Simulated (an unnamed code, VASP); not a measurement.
# CrCuO2 in VASP and in the unnamed code

```
Cu O Cr
1.0
     1.48670    0.85835    5.70000
    -1.48670    0.85835    5.70000
     0.00000   -1.71669    5.70000
Cu O Cr
1 2 1
Direct
  0.00000 0.00000 0.00000
  0.10792 0.10792 0.10792
  0.89208 0.89208 0.89208
  0.50000 0.50000 0.50000
```

Change from the starting cell: parallel moments scaled by 0.1, plain SCF.

Alike in both runs: task single point; functional PBE; k mesh 8 × 8 × 8; occupations fermi-dirac, width 0.02 eV; collinear spin; Hubbard terms Cr d U = 5.8 eV, Cu d U = 6.7 eV.

|  | VASP | unnamed code |
| --- | --- | --- |
| version | VASP 6.6.1 | unnamed code |
| potentials or method | VASP PAW PBE potentials, release 64 (Cu, O, Cr_pv) | PAW, plane waves, scalar-relativistic |
| plane-wave cutoff (eV) | 600 | 420 |
| valence electrons in the cell | 35 | 45 |

VASP gave:

| Property | Result |
| --- | --- |
| pressure (GPa) | 10.9 |
| traceless stress, the component that is largest in VASP (GPa) | -3.93 |
| rms of the force components (eV/Å) | 0.306 |
| net moment per atom (μB) | 0.75 |
| size of the moment on the site where the two differ most (μB) | 3.01 |

Task: Estimate the unnamed code's values.

Result: Pressure (GPa): 10.8; traceless stress, the component that is largest in VASP (GPa): 2.07; rms of the force components (eV/Å): 0.084; net moment per atom (μB): 0.75; size of the moment on the site where the two differ most (μB): 2.52.

Site moments also hang on the region over which each program counts them. The programs project onto different local orbitals, so the same U acts differently, and such runs can settle in different states. Atom by atom the forces differ by 0.390 eV/Å (rms over components). VASP's potentials hold 35 valence electrons a cell and the unnamed code's 45, so a difference there can come from the potentials and not from the codes.
